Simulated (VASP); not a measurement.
# MgFe3O (P4/mmm) in VASP: single point with PBE

Aim: the single point of MgFe3O with PBE.

Program: VASP 6.6.1. These are calculated values, not measurements. Logs are shortened: lines on timing, memory, paths and dates and some standing lists are left out, and cuts for length are marked.

## 1. The cell of the first run

It takes space group P4/mmm (No. 123, tetragonal). Conventional cell: a = 2.934 Å, b = 2.934 Å, c = 19.459 Å, α = 90.00°, β = 90.00°, γ = 90.00°. Within 2.7 Å of Mg (site symmetry 4mm) lie 5 O at 2.08 to 2.21 Å. Mg (site symmetry 4/mmm) has 6 O at 2.07 to 2.15 Å within 2.7 Å. Fe (site symmetry 4mm) has 1 O at 2.15 Å and 5 Fe at 2.43 to 2.69 Å within 2.8 Å. Fe (site symmetry 4mm) has 13 Fe at 2.43 to 2.93 Å within 3.2 Å. Within 3.3 Å of Fe (site symmetry 4mm) lie 14 Fe at 2.49 to 2.93 Å. Within 3.3 Å of Fe (site symmetry 4mm) lie 14 Fe at 2.49 to 2.93 Å. Fe (site symmetry 4/mmm) has 14 Fe at 2.49 to 2.93 Å within 3.3 Å. O (site symmetry 4mm) has 5 Mg at 2.08 to 2.15 Å and 1 Fe at 2.15 Å within 2.7 Å.

## 2. Single point, PBE, collinear spin, ferromagnetic start

INCAR reads:

```
ALGO = Fast ; EDIFF = 1E-6
ENCUT = 520 ; GGA = PE
ISIF = 2 ; ISMEAR = 0
ISPIN = 2 ; KPAR = 4
LASPH = T ; LCHARG = F
LMAXMIX = 4 ; LORBIT = 11
LREAL = Auto ; LWAVE = F
MAGMOM = 0 0 0 2.98 2.98 2.73 2.73 2.7 2.56 2.56 2.46 2.7 0 0 0 ; NBANDS = 65
NELM = 150 ; PREC = Accurate
SIGMA = 0.1
```

KPOINTS reads:

```
k-points
0
Gamma
  10 10 2
```

POSCAR reads:

```
MgFe3O
1.0
    2.9343334877      0.0000000000      0.0000000000
    0.0000000000      2.9343334877      0.0000000000
    0.0000000000      0.0000000000     19.4585187221
Mg Fe O
3 9 3
Direct
    0.0000000000      0.0000000000      0.1135396437
    0.5000000000      0.5000000000      0.0000000000
    0.0000000000      0.0000000000      0.8864603563
    0.5000000000      0.5000000000      0.2207373922
    0.5000000000      0.5000000000      0.7792626078
    0.0000000000      0.0000000000      0.7140424864
    0.0000000000      0.0000000000      0.2859575136
    0.5000000000      0.5000000000      0.3588966842
    0.0000000000      0.0000000000      0.4295489955
    0.0000000000      0.0000000000      0.5704510045
    0.5000000000      0.5000000000      0.5000000000
    0.5000000000      0.5000000000      0.6411033158
    0.5000000000      0.5000000000      0.1102626459
    0.0000000000      0.0000000000      0.0000000000
    0.5000000000      0.5000000000      0.8897373541
```

Potentials or basis: VASP PAW PBE potentials, release 64 (Mg, Fe, O).

Started as:

```console
$ cat potpaw_PBE.64/Mg/POTCAR potpaw_PBE.64/Fe/POTCAR potpaw_PBE.64/O/POTCAR > POTCAR
$ mpirun -np 4 vasp_std > vasp.out
```

OUTCAR:

```text
EDIFF = 1E-6
   ENCUT = 520
   GGA = PE
   ISIF = 2
   ISMEAR = 0
   ISPIN = 2
   LASPH = T
   LORBIT = 11
   LREAL = Auto
   NELM = 150
   PREC = Accurate

 ion  position               nearest neighbor table
   1  0.000  0.000  0.114-  13 2.08  13 2.08  13 2.08  13 2.08  14 2.21   4 2.94   4 2.94   4 2.94
                             4 2.94   2 3.03   2 3.03   2 3.03   2 3.03   7 3.35
   2  0.500  0.500  0.000-  14 2.07  14 2.07  14 2.07  14 2.07  15 2.15  13 2.15   3 3.03   3 3.03
                             1 3.03   3 3.03   1 3.03   1 3.03   3 3.03   1 3.03
   3  0.000  0.000  0.886-  15 2.08  15 2.08  15 2.08  15 2.08  14 2.21   5 2.94   5 2.94   5 2.94
                             5 2.94   2 3.03   2 3.03   2 3.03   2 3.03   6 3.35
   4  0.500  0.500  0.221-  13 2.15   7 2.43   7 2.43   7 2.43   7 2.43   8 2.69   1 2.94   1 2.94
                             1 2.94   1 2.94
   5  0.500  0.500  0.779-  15 2.15   6 2.43   6 2.43   6 2.43   6 2.43  12 2.69   3 2.94   3 2.94
                             3 2.94   3 2.94
   6  0.000  0.000  0.714-   5 2.43   5 2.43   5 2.43   5 2.43  12 2.51  12 2.51  12 2.51  12 2.51
                            10 2.79   3 3.35
   7  0.000  0.000  0.286-   4 2.43   4 2.43   4 2.43   4 2.43   8 2.51   8 2.51   8 2.51   8 2.51
                             9 2.79   1 3.35
   8  0.500  0.500  0.359-   9 2.49   9 2.49   9 2.49   9 2.49   7 2.51   7 2.51   7 2.51   7 2.51
                             4 2.69  11 2.75
   9  0.000  0.000  0.430-  11 2.49  11 2.49  11 2.49  11 2.49   8 2.49   8 2.49   8 2.49   8 2.49
                            10 2.74   7 2.79
  10  0.000  0.000  0.570-  11 2.49  11 2.49  11 2.49  11 2.49  12 2.49  12 2.49  12 2.49  12 2.49
                             9 2.74   6 2.79
  11  0.500  0.500  0.500-   9 2.49  10 2.49   9 2.49  10 2.49   9 2.49  10 2.49   9 2.49  10 2.49
                             8 2.75  12 2.75
  12  0.500  0.500  0.641-  10 2.49  10 2.49  10 2.49  10 2.49   6 2.51   6 2.51   6 2.51   6 2.51
                             5 2.69  11 2.75
  13  0.500  0.500  0.110-   1 2.08   1 2.08   1 2.08   1 2.08   2 2.15   4 2.15
  14  0.000  0.000  0.000-   2 2.07   2 2.07   2 2.07   2 2.07   3 2.21   1 2.21
  15  0.500  0.500  0.890-   3 2.08   3 2.08   3 2.08   3 2.08   2 2.15   5 2.15

  LATTYP: Found a simple tetragonal cell.
 ALAT       =     2.9343334877
 C/A-ratio  =     6.6313249001

  Lattice vectors:

 A1 = (   2.9343334877,   0.0000000000,   0.0000000000)
 A2 = (   0.0000000000,   2.9343334877,   0.0000000000)
 A3 = (   0.0000000000,   0.0000000000,  19.4585187221)

Analysis of symmetry for initial positions (statically):
=====================================================================
 Subroutine PRICEL returns:
[... 3248 lines left out ...]
     60       8.0694      0.00000

 [... further k-points ...]

 [bands above 60 left out]

------------------------ aborting loop because EDIFF is reached ----------------------------------------

  FORCE on cell =-STRESS in cart. coord.  units (eV):
  Direction    XX          YY          ZZ          XY          YZ          ZX
  --------------------------------------------------------------------------------------
  -------------------------------------------------------------------------------------
  Total       -0.2827914     -0.2827914     -0.2181335      0.0000000      0.0000000      0.0000000
  in kB       -2.7042580     -2.7042580     -2.0859516      0.0000000      0.0000000      0.0000000
  external PRESSURE =      -2.4981559 kB  Pullay stress =       0.0000000 kB

 VOLUME and BASIS-vectors are now :
 -----------------------------------------------------------------------------
  energy-cutoff  :      520.00
  volume of cell :      167.54
      direct lattice vectors                 reciprocal lattice vectors
     2.934333488  0.000000000  0.000000000     0.340792894  0.000000000  0.000000000
     0.000000000  2.934333488  0.000000000     0.000000000  0.340792894  0.000000000
     0.000000000  0.000000000 19.458518722     0.000000000  0.000000000  0.051391373

 POSITION                                       TOTAL-FORCE (eV/Angst)
 -----------------------------------------------------------------------------------
      0.00000      0.00000      2.20931        -0.000000      0.000000     -0.019044
      1.46717      1.46717      0.00000        -0.000000      0.000000      0.000000
      0.00000      0.00000     17.24921        -0.000000      0.000000      0.019044
      1.46717      1.46717      4.29522        -0.000000     -0.000000      0.027669
      1.46717      1.46717     15.16330        -0.000000     -0.000000     -0.027669
      0.00000      0.00000     13.89421         0.000000      0.000000      0.019514
      0.00000      0.00000      5.56431        -0.000000      0.000000     -0.019514
      1.46717      1.46717      6.98360         0.000000     -0.000000     -0.003542
      0.00000      0.00000      8.35839        -0.000000      0.000000     -0.012776
      0.00000      0.00000     11.10013        -0.000000      0.000000      0.012776
      1.46717      1.46717      9.72926        -0.000000      0.000000      0.000000
      1.46717      1.46717     12.47492         0.000000     -0.000000      0.003542
      1.46717      1.46717      2.14555        -0.000000      0.000000     -0.021710
      0.00000      0.00000      0.00000        -0.000000      0.000000      0.000000
      1.46717      1.46717     17.31297        -0.000000     -0.000000      0.021710
 -----------------------------------------------------------------------------------
    total drift:                                0.000000     -0.000000     -0.000000

  FREE ENERGIE OF THE ION-ELECTRON SYSTEM (eV)
  ---------------------------------------------------
  free  energy   TOTEN  =      -107.5302988890 eV

  energy  without entropy=     -107.4887178130  energy(sigma->0) =     -107.50950835

 total charge

# of ion       s       p       d       tot
------------------------------------------
    1        0.147   0.174   0.073   0.394
    2        0.150   0.181   0.081   0.411
    3        0.147   0.174   0.073   0.394
    4        0.451   0.438   6.180   7.069
    5        0.451   0.438   6.180   7.069
    6        0.476   0.499   6.243   7.219
    7        0.476   0.499   6.243   7.219
    8        0.466   0.503   6.199   7.168
    9        0.471   0.502   6.218   7.191
   10        0.471   0.502   6.218   7.191
   11        0.470   0.508   6.214   7.193
   12        0.466   0.503   6.199   7.168
   13        1.548   3.536   0.000   5.084
   14        1.543   3.554   0.000   5.096
   15        1.548   3.536   0.000   5.084
--------------------------------------------------
tot          9.280  15.549  56.121  80.950

 magnetization (x)

# of ion       s       p       d       tot
------------------------------------------
    1       -0.004  -0.005   0.000  -0.009
    2        0.001   0.001   0.000   0.003
    3       -0.004  -0.005   0.000  -0.009
    4       -0.004  -0.019   2.818   2.795
    5       -0.004  -0.019   2.818   2.795
    6       -0.012  -0.049   2.529   2.468
    7       -0.012  -0.049   2.529   2.468
    8       -0.014  -0.058   2.541   2.469
    9       -0.014  -0.061   2.443   2.368
   10       -0.014  -0.061   2.443   2.368
   11       -0.016  -0.059   2.391   2.316
   12       -0.014  -0.058   2.541   2.469
   13        0.002   0.029   0.000   0.031
   14        0.001   0.002   0.000   0.003
   15        0.002   0.029   0.000   0.031
--------------------------------------------------
tot         -0.104  -0.383  23.054  22.567
```

OSZICAR:

```text
N       E                     dE             d eps       ncg     rms          rms(c)
DAV:   1     0.917359124925E+03    0.91736E+03   -0.40117E+04 10920   0.174E+03
DAV:   2     0.468587236854E+02   -0.87050E+03   -0.83249E+03 10921   0.410E+02
DAV:   3    -0.101989822490E+03   -0.14885E+03   -0.13186E+03 16332   0.177E+02
[... 40 lines left out ...]
RMM:  44    -0.107530288239E+03   -0.51245E-05   -0.51328E-05  1707   0.881E-04    0.166E-04
RMM:  45    -0.107530289882E+03   -0.16421E-05   -0.16760E-05  1610   0.854E-04    0.870E-05
RMM:  46    -0.107530293928E+03   -0.40469E-05   -0.40534E-05  1374   0.831E-04    0.109E-04
RMM:  47    -0.107530295028E+03   -0.10995E-05   -0.11266E-05  1289   0.814E-04    0.105E-04
RMM:  48    -0.107530298183E+03   -0.31550E-05   -0.31595E-05  1153   0.796E-04    0.199E-04
RMM:  49    -0.107530298889E+03   -0.70611E-06   -0.72775E-06  1119   0.779E-04
   1 F= -.10753030E+03 E0= -.10750951E+03  d E =-.415811E-01  mag=    22.5683
```

stdout:

```text
POSCAR found type information on POSCAR MgFeO
 POSCAR found :  3 types and      15 ions
 scaLAPACK will be used
 LDA part: xc-table for (Slater+PW92), standard interpolation
 POSCAR, INCAR and KPOINTS ok, starting setup
 FFT: planning ... GRIDC
 FFT: planning ... GRID_SOFT
 FFT: planning ... GRID
 WAVECAR not read
 entering main loop
```

Wall time 41 min (4 MPI ranks of Oxide Virtual Turin-like, shared host); peak memory 0.74 GiB.

Results:

```yaml
Free_energy: -107.5303 eV
Pressure: -0.2 GPa
Largest_force: 0.028 eV/Å
Net_moment: 22.57 μB per cell
Site_moments: Mg -0.01, +0.00 (each value once); Fe +2.79, +2.47, +2.37, +2.32 (each value once); O +0.03, +0.00 (each value once) μB
Valence_electrons_inside_the_program's_atomic_spheres: Mg 0.39, 0.41 (each value once); Fe 7.07, 7.22, 7.17, 7.19 (each value once); O 5.08, 5.10 (each value once)
```

Forces on the atoms (eV/Å):
```
Mg   0.000  0.000 -0.019
Mg   0.000  0.000  0.000
Mg   0.000  0.000  0.019
Fe   0.000  0.000  0.028
Fe   0.000  0.000 -0.028
Fe   0.000  0.000  0.020
Fe   0.000  0.000 -0.020
Fe   0.000  0.000 -0.004
Fe   0.000  0.000 -0.013
Fe   0.000  0.000  0.013
Fe   0.000  0.000  0.000
Fe   0.000  0.000  0.004
O    0.000  0.000 -0.022
O    0.000  0.000  0.000
O    0.000  0.000  0.022
```

Levels at points of the mesh, in eV from the Fermi level:
Spin up:
```tsv
k point	band 56	band 57	band 58	band 59	band 60	band 61	band 62	band 63
(0.00, 0.00, 0.00)	-0.49	-0.29	-0.26	-0.26	-0.24	0.01	0.03	1.28
(0.50, 0.00, 0.00)	-0.16	-0.13	-0.11	-0.10	0.13	0.16	0.28	0.43
(0.50, 0.50, 0.00)	-0.62	-0.62	0.61	0.61	1.95	1.95	3.51	3.51
(0.00, 0.00, 0.50)	-0.49	-0.48	-0.26	-0.26	-0.24	0.01	0.39	0.81
(0.50, 0.00, 0.50)	-0.16	-0.15	-0.11	-0.10	0.14	0.16	0.27	0.43
(0.50, 0.50, 0.50)	-0.60	-0.60	0.59	0.59	1.98	1.98	3.47	3.47
```
Spin down:
```
           k point  band 33  band 34  band 35  band 36  band 37  band 38  band 39  band 40  band 41  band 42
(0.00, 0.00, 0.00)    -0.03     0.00     0.00     0.01     0.01     0.13     0.13     0.36     0.40     0.51
(0.50, 0.00, 0.00)    -0.60    -0.31    -0.31    -0.30     0.05     0.16     0.30     0.52     0.78     0.87
(0.50, 0.50, 0.00)    -1.07    -0.90    -0.90    -0.25    -0.25     1.10     1.10     1.21     1.27     1.31
(0.00, 0.00, 0.50)    -0.03     0.00     0.00     0.01     0.01     0.14     0.14     0.36     0.40     0.51
(0.50, 0.00, 0.50)    -0.61    -0.34    -0.31    -0.30     0.05     0.16     0.32     0.52     0.78     0.87
(0.50, 0.50, 0.50)    -1.07    -0.89    -0.89    -0.26    -0.26     1.15     1.15     1.22     1.25     1.25
```

Caveat: the run started ferromagnetic, and an antiferromagnetic order may lie lower in energy.
